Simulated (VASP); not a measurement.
Wanted: the native input for a VASP 6.6.1 run.

| Property | Result |
| --- | --- |
| Task | single point |
| Functional | PBEsol |
| Dispersion | D3(BJ) |
| Potentials or basis | VASP PAW PBE potentials, release 64 (S, Mo_sv) |
| Cutoff | 400 eV |
| k mesh | 12 × 12 × 1 |
| Occupations | gaussian, width 0.04 eV |
| Spin | no spin polarisation |
| Dipole correction | yes |
| Further INCAR settings | ALGO = Normal; EDIFF = 1e-06; NBANDS = 20; NELMDL = -8 |

The structure of MoS2 (m.a) lies in POSCAR:

```
MoS2
1.0
    3.1491105817      0.0000000000      0.0000000000
   -1.5745552909      2.7272097631      0.0000000000
    0.0000000000      0.0000000000     24.5200000000
S Mo
2 1
Direct
    0.6666666667      0.3333333333      0.3156973801
    0.6666666667      0.3333333333      0.4421124299
    0.3333333333      0.6666666667      0.3790366701
```

The input as run:

INCAR

```
ALGO = Normal
DIPOL = 0.5 0.5 0.379
EDIFF = 1E-6
ENCUT = 400
GGA = PS
GGA_COMPAT = F
IDIPOL = 3
ISIF = 2
ISMEAR = 0
IVDW = 12
LASPH = T
LCHARG = F
LDIPOL = T
LREAL = F
LWAVE = F
NBANDS = 20
NELM = 120
NELMDL = -8
PREC = Accurate
SIGMA = 0.04
```

KPOINTS

```
k-points
0
Gamma
  12 12 1
```

Potentials or basis: VASP PAW PBE potentials, release 64 (S, Mo_sv).

The run is started by

```console
$ cat potpaw_PBE.64/S/POTCAR potpaw_PBE.64/Mo_sv/POTCAR > POTCAR
$ mpirun -np 1 vasp_std > vasp.out
```

It gave:

```
Largest force              : 0.113 eV/Å
Band gap on the k mesh     : 1.77 eV, direct
Dispersion energy per atom : -0.245 eV
```

Caveat: the PAW data sets were made with another functional, which shifts forces and pressure a little.

Wall time 2.8 min on 1 thread of Intel Xeon 8259CL (shared host), peak memory 0.28 GiB.
